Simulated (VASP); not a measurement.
A run of VASP 6.6.1:

File INCAR:

```
SYSTEM = MnAlC4N4
ALGO     = Normal         ! electronic algorithm
EDIFF    = 1E-6           ! SCF threshold, eV
ENCUT    = 520            ! plane-wave cutoff, eV
GGA      = PE             ! functional
ISIF     = 2              ! what is computed and relaxed
ISMEAR   = 0              ! smearing method
ISPIN    = 2              ! spin polarisation
LASPH    = .True.         ! aspherical terms in the spheres
LCHARG   = .False.        ! write CHGCAR
LMAXMIX  = 4              ! l up to which the mixer works
LORBIT   = 11             ! projections on sites
LREAL    = .False.        ! projectors in reciprocal space
LWAVE    = .False.        ! write WAVECAR
MAGMOM   = 4 0 0 0 0 0 0 0 0 0 ! initial moments
NBANDS   = 41             ! bands
NELM     = 150            ! most SCF steps
PREC     = Accurate       ! precision mode
SIGMA    = 0.1            ! smearing width, eV
```

File KPOINTS:

```
k-points
0
Gamma
  4 4 4
  0 0 0
```

POSCAR

```
MnAlC4N4
1.0
    5.7688066897      0.0000000000      0.0000000000
    0.0000000000      5.7688066897      0.0000000000
    0.0000000000      0.0000000000      5.7688066897
Mn Al C N
1 1 4 4
Direct
    0.0000000000      0.0000000000      0.0000000000
    0.5000000000      0.5000000000      0.5000000000
    0.1974423895      0.1974423895      0.1974423895
    0.1974423895      0.8025576105      0.8025576105
    0.8025576105      0.1974423895      0.8025576105
    0.8025576105      0.8025576105      0.1974423895
    0.3155818754      0.3155818754      0.3155818754
    0.3155818754      0.6844181246      0.6844181246
    0.6844181246      0.3155818754      0.6844181246
    0.6844181246      0.6844181246      0.3155818754
```

Potentials or basis: VASP PAW PBE potentials, release 64 (Mn_pv, Al, C, N).

Run with:

```bash
$ cat potpaw_PBE.64/Mn_pv/POTCAR potpaw_PBE.64/Al/POTCAR potpaw_PBE.64/C/POTCAR potpaw_PBE.64/N/POTCAR > POTCAR
$ mpirun -np 1 vasp_std > vasp.out
```

Hardware: 1 thread of Intel(R) Xeon(R) Platinum 8259CL CPU @ 2.50GHz (Skylake/Cascade Lake), on a shared host.

Problem. How long does it take, and how much memory?

Solution. It took 3 min on 1 thread of Intel(R) Xeon(R) Platinum 8259CL CPU @ 2.50GHz (Skylake/Cascade Lake), with other jobs on the host, peak memory 0.47 GiB. Counts: scf iterations 18, k points 10.
